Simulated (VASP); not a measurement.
Here is a VASP 6.6.1 calculation.

Contents of INCAR:

```
PREC = Accurate ; ENCUT = 520
EDIFF = 1E-7 ; ISMEAR = 0
SIGMA = 0.1 ; LREAL = F
LASPH = T ; NELM = 100
ALGO = Normal ; ISIF = 2
LWAVE = F ; LCHARG = F
GGA = PE ; NBANDS = 39
```

File KPOINTS:

```
regular mesh
0
Gamma
  6 8 4
```

Contents of POSCAR:

```
Sr
1.0
    7.2414917128      0.0000000000      0.0000000000
    0.0000000000      4.1828244527      0.0000000000
   -2.3988840174      0.0000000000     10.5988033805
Sr
6
Direct
    0.0000000000      0.0000000000      0.5000000000
    0.2223851407      0.0000000000      0.1671601752
    0.7776148593      0.0000000000      0.8328398248
    0.5000000000      0.5000000000      0.5000000000
    0.7223851407      0.5000000000      0.1671601752
    0.2776148593      0.5000000000      0.8328398248
```

Potentials or basis: VASP PAW PBE potentials, release 64 (Sr_sv).

Launch:

```sh
$ cat potpaw_PBE.64/Sr_sv/POTCAR > POTCAR
$ mpirun -np 1 vasp_std > vasp.out
```

Predict the pressure.

0.4 GPa.

Predict the band gap on the k mesh.

zero (bands 30 and 31 overlap by 0.16 eV).

Stress tensor (GPa, compression positive):
```
 0.57  0.00  0.02
 0.00  0.64  0.00
 0.02  0.00 -0.09
```

Caveat: the cell differs from its parent crystal (biaxial strain in the a-b plane: -2.0 %).

Time and hardware: the PBE single point behind this (6 atoms in its input) took 9.3 min (wall time) on one MPI rank of Intel Xeon Platinum 8488C (Sapphire Rapids). The host was shared with other jobs, which can slow a run.
